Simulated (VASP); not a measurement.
Input of a VASP 6.6.1 run:

Contents of INCAR:

```
PREC = Accurate ; ENCUT = 520
EDIFF = 1E-6 ; ISMEAR = 0
SIGMA = 0.1 ; LREAL = F
LASPH = T ; NELM = 60
ALGO = Fast ; ISIF = 2
LWAVE = F ; LCHARG = F
GGA = PE ; NBANDS = 29
```

The input KPOINTS:

```
Automatic mesh
0
Gamma
  12 12 12
```

The input POSCAR:

```
BaAg2As2
1.0
   -2.2677083051      2.2677083051      5.6531177532
    2.2677083051     -2.2677083051      5.6531177532
    2.2677083051      2.2677083051     -5.6531177532
Ba Ag As
1 2 2
Direct
    0.0000000000      0.0000000000      0.0000000000
    0.7500000000      0.2500000000      0.5000000000
    0.2500000000      0.7500000000      0.5000000000
    0.3844122958      0.3844122958      0.0000000000
    0.6155877042      0.6155877042      0.0000000000
```

Potentials or basis: VASP PAW PBE potentials, release 64 (Ba_sv, Ag, As).

The run is started by

```console
$ cat potpaw_PBE.64/Ba_sv/POTCAR potpaw_PBE.64/Ag/POTCAR potpaw_PBE.64/As/POTCAR > POTCAR
$ mpirun -np 1 vasp_std > vasp.out
```

Task: Estimate the band gap on the k mesh.

Result: Zero (bands 21 and 22 overlap by 0.89 eV).

Task: Estimate the largest force.

Result: 0.034 eV/Å.

Task: Predict the pressure.

Result: 2.3 GPa.

Forces in eV/Å, atoms in the order of the input:
```
Ba   0.000  0.000  0.000
Ag   0.000  0.000  0.000
Ag   0.000  0.000  0.000
As   0.000  0.000 -0.034
As   0.000  0.000  0.034
```

Caveat: spin-orbit coupling is left out, which moves the levels of the heavy elements.

Timing: the PBE single point behind this (5 atoms in its input) took 14 min (wall time) on one MPI rank of Intel Xeon Platinum 8488C (Sapphire Rapids). The host was shared with other jobs, which can slow a run.
